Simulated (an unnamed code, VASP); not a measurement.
# Al2Cu in VASP and in the unnamed code

File INCAR:

```
ALGO = Normal ; EDIFF = 1E-6
EDIFFG = -0.04 ; ENCUT = 600
GGA = PE ; IBRION = 2
ISIF = 3 ; ISMEAR = 0
LASPH = True ; LCHARG = False
LREAL = False ; LWAVE = False
NELM = 60 ; NSW = 90
PREC = Accurate ; SIGMA = 0.1
```

The input KPOINTS:

```
k-points
0
Gamma
  4 4 4
```

POSCAR

```
Al2Cu
1.0
    3.9563400800      0.0000000000      0.0000000000
    0.0000000000      3.9563400800      0.0000000000
    0.0000000000      0.0000000000      6.0663546000
Al Cu
4 2
Direct
    0.0940100800      0.6844063000      0.8382950500
    0.9059899200      0.3155937000      0.8382950500
    0.3155937000      0.0940100800      0.8382950500
    0.6844063000      0.9059899200      0.8382950500
    0.5000000000      0.5000000000      0.9801757400
    0.5000000000      0.5000000000      0.5099798500
```

Input for the unnamed code:

```yaml
crystal:
  lattice:
    - [3.95634008, 0.0, 0.0]
    - [0.0, 3.95634008, 0.0]
    - [0.0, 0.0, 6.0663546]
  atoms:
    - { symbol: Al, position: [0.09401008, 0.6844063, 0.83829505] }
    - { symbol: Al, position: [0.90598992, 0.3155937, 0.83829505] }
    - { symbol: Al, position: [0.3155937, 0.09401008, 0.83829505] }
    - { symbol: Al, position: [0.6844063, 0.90598992, 0.83829505] }
    - { symbol: Cu, position: [0.5, 0.5, 0.98017574] }
    - { symbol: Cu, position: [0.5, 0.5, 0.50997985] }
basis:
  ecutwfc: 420
kpoints:
  mp_grid: { grid: [4, 4, 4] }
hamiltonian:
  xc: pbe
scf:
  occupations: { method: gaussian, width: 0.1 }
  lower_state_search: "off"
output:
  forces: true
  stress: true
  eigenvalues: true
relax:
  adjacent_minimum: "off"
  f_tol: 0.04
  max_steps: 70
  cell: { stress_tol: 0.4 }
```

Alike in both runs: task relaxation of cell and atoms; functional PBE; k mesh 4 × 4 × 4; occupations gaussian, width 0.1 eV; no spin polarisation.

|  | VASP | unnamed code |
| --- | --- | --- |
| version | VASP 6.6.1 | unnamed code |
| potentials or method | VASP PAW PBE potentials, release 64 (Al, Cu) | scalar-relativistic, plane waves, PAW |
| plane-wave cutoff (eV) | 600 | 420 |
| valence electrons in the cell | 34 | 50 |

|  | VASP | unnamed code | unnamed code less VASP |
| --- | --- | --- | --- |
| gap on the k mesh at the Fermi level, each at its own relaxed structure (eV) | none | none | - |
| relaxed volume (Å³/atom) | 23.91 | 24.72 | +0.806 |
| relaxed length of the cell vector where the two differ most in proportion (Å) | 4.558 | 5.416 | +0.8582 |

A gap of «none» marks a metal or a gap that the smearing closes. One of these differences is far larger than is usual between the two programs; its cause wasn't traced. VASP's potentials hold 34 valence electrons a cell and the unnamed code's 50, so a difference there can come from the potentials and not from the codes.

The k mesh is coarse, so the values compare programs but aren't converged. Noted on VASP's run: the volume moved by over 15 %.

Run times:

|  | VASP | unnamed code |
| --- | --- | --- |
| wall time | not given | 84 s |
| run on | 1 core | 1 thread |
| processor | Intel Xeon Platinum 8488C (Sapphire Rapids) | Intel Xeon Platinum 8488C (Sapphire Rapids) |
| launch command | `mpirun -np 1 vasp_std > vasp.out` | `dft run input.yaml --threads 1 --pin off --max-ram 2560MiB --backend cpu --events-out ev --progress --plain --runs-dir out` |

Each time is that of a single run on a host shared with other jobs, which can slow it. The unnamed code's time covers its whole relaxation, of 16 steps. The unnamed code was a development build. These times show the scale of the cost.
